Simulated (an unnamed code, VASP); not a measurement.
**One calculation of Rb2ClF, two programs**

```
F Cl Rb
1.0
     2.18967    1.26421    7.27329
    -2.18967    1.26421    7.27329
     0.00000   -2.52841    7.27329
F Cl Rb
1 1 2
Direct
  0.00000 0.00000 0.00000
  0.50000 0.50000 0.50000
  0.26339 0.26339 0.26339
  0.73661 0.73661 0.73661
```

Alike in both runs: task single point; functional r2SCAN; k mesh 6 × 6 × 6; no spin polarisation.

```csv
,VASP,unnamed code
version,VASP 6.6.1,unnamed code
potentials or method,"VASP PAW PBE potentials, release 64 (F, Cl, Rb_sv)","plane waves, PAW"
plane-wave cutoff (eV),520,500
occupations,"gaussian, width 0.01 eV",fixed
valence electrons in the cell,32,32
```

|  | VASP | unnamed code | unnamed code less VASP |
| --- | --- | --- | --- |
| gap on the k mesh at the Fermi level (eV) | 5.27 | 5.27 | -0.002 |
| pressure (GPa) | -1.2 | -1.1 | +0.02 |
| rms of the force components (eV/Å) | 0.023 | 0.021 | -0.0015 |

VASP's potentials were made for PBE, not for r2SCAN. Atom by atom the forces differ by 0.002 eV/Å (rms over components).

How long it took:

|  | VASP | unnamed code |
| --- | --- | --- |
| wall time | not given | 6.8 s |
| run on | 1 core | 2 threads |
| processor | Intel Xeon 6975P-C (Granite Rapids) | Arm Neoverse V1 |
| launch command | `mpirun -np 1 vasp_std > vasp.out` | `dft run input.yaml --threads 2 --pin off --max-ram 2764MiB --backend cpu --events-out ev --progress --plain --runs-dir out` |

Each time is that of a single run on a host shared with other jobs, which can slow it. A run may also have computed things that aren't shown. The unnamed code was a development build.
